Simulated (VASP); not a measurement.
Input of a VASP 6.6.1 run:

File INCAR:

```
SYSTEM = Ag
ALGO     = Normal         ! electronic algorithm
EDIFF    = 1E-6           ! SCF threshold, eV
ENCUT    = 500            ! plane-wave cutoff, eV
GGA      = PE             ! functional
GGA_COMPAT= .FALSE.      
ISIF     = 2              ! what is computed and relaxed
ISMEAR   = 0              ! smearing method
LASPH    = .TRUE.         ! aspherical terms in the spheres
LCHARG   = .TRUE.         ! write CHGCAR
LELF     = .TRUE.         ! ELF
LREAL    = .FALSE.        ! projectors in reciprocal space
LVHAR    = .TRUE.       
LWAVE    = .FALSE.        ! write WAVECAR
NBANDS   = 12             ! bands
NELM     = 120            ! most SCF steps
PREC     = Accurate       ! precision mode
SIGMA    = 0.1            ! smearing width, eV
```

The input KPOINTS:

```
k-points
0
G
  12 12 12
  0 0 0
```

Contents of POSCAR:

```
Ag
1.0
    0.0000000000      2.0427500000      2.0427500000
    2.0427500000      0.0000000000      2.0427500000
    2.0427500000      2.0427500000      0.0000000000
Ag
1
Direct
    0.0000000000      0.0000000000      0.0000000000
```

Potentials or basis: VASP PAW PBE potentials, release 64 (Ag).

Command:

```sh
$ cat potpaw_PBE.64/Ag/POTCAR > POTCAR
$ mpirun -np 1 vasp_std > vasp.out
```

**Question.** What does it give for the band gap on the k mesh?

**Answer.** Zero (an odd number of electrons rules out a gap without spin polarisation).

**Question.** What does it give for the pressure?

**Answer.** 4.8 GPa.

Caveat: the cell stands under pressure.

Time and hardware: the PBE single point behind this took 13 s (wall time) on one MPI rank of Intel Xeon (Emerald Rapids). The host was shared with other jobs, which can slow a run.
